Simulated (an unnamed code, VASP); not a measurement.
MoS2: VASP beside the unnamed code

INCAR

```
  PREC = Accurate
  ENCUT = 600
  EDIFF = 1E-7
  ISMEAR = 0
  SIGMA = 0.1
  LREAL = False
  LASPH = True
  NELM = 60
  ALGO = Normal
  ISIF = 3
  LWAVE = False
  LCHARG = False
  GGA = PS
  IBRION = 2
  NSW = 100
  EDIFFG = -0.005
```

Contents of KPOINTS:

```
Automatic mesh
0
Gamma
  18 18 8
```

Contents of POSCAR:

```
MoS2
1.0
    3.1411847469      0.0000000000      0.0000000000
   -1.5705923735      2.7203457888      0.0000000000
    0.0000000000      0.0000000000      6.1247114470
Mo S
1 2
Direct
    0.0000000000      0.0000000000      0.5000000000
    0.3333333333      0.6666666667      0.2410625189
    0.6666666667      0.3333333333      0.7589374811
```

Input for the unnamed code:

```yaml
crystal:
  lattice:
    - [3.1411847469, 0.0, 0.0]
    - [-1.5705923735, 2.7203457888, 0.0]
    - [0.0, 0.0, 6.124711447]
  atoms:
    - { symbol: Mo, position: [0.0, 0.0, 0.5] }
    - { symbol: S, position: [0.3333333333, 0.6666666667, 0.2410625189] }
    - { symbol: S, position: [0.6666666667, 0.3333333333, 0.7589374811] }
basis:
  ecutwfc: 420
kpoints:
  mp_grid: { grid: [18, 18, 8] }
hamiltonian:
  xc: pbesol
scf:
  occupations: { method: gaussian, width: 0.1 }
output:
  forces: true
  stress: true
  eigenvalues: true
  write_density: true
  write_potential: true
  elf: true
  volumetric_format: npy
relax:
  adjacent_minimum: "off"
  f_tol: 0.005
  max_steps: 80
  cell: { stress_tol: 0.05 }
```

Alike in both runs: task relaxation of cell and atoms; functional PBEsol; k mesh 18 × 18 × 8; occupations gaussian, width 0.1 eV; no spin polarisation.

|  | VASP | unnamed code |
| --- | --- | --- |
| version | VASP 6.6.1 | unnamed code |
| potentials or method | VASP PAW PBE potentials, release 64 (Mo_sv, S) | scalar-relativistic, plane waves, PAW |
| plane-wave cutoff (eV) | 600 | 420 |
| valence electrons in the cell | 26 | 26 |

|  | VASP | unnamed code | unnamed code less VASP |
| --- | --- | --- | --- |
| gap on the k mesh at the Fermi level, each at its own relaxed structure (eV) | none | none | - |
| relaxed volume (Å³/atom) | 17.45 | 17.45 | 0.000 |
| relaxed length of the cell vector where the two differ most in proportion (Å) | 3.141 | 3.141 | 0.0000 |

VASP's potentials were made for PBE, not for PBEsol. A gap of «none» marks a metal or a gap that the smearing closes.

Noted on VASP's run: the relaxation stopped at its first step, so nothing moved.

How long it took:

- unnamed code: 33 s of wall time on 1 thread of an Arm Neoverse V1, started by `dft run input.yaml --threads 1 --pin off --max-ram 2560MiB --backend cpu --events-out ev --progress --plain --runs-dir out`.

Each time is that of a single run on a shared host, so it is rough. The unnamed code's time covers its whole relaxation, of 2 steps. The unnamed code was a development build. These times show the scale of the cost.
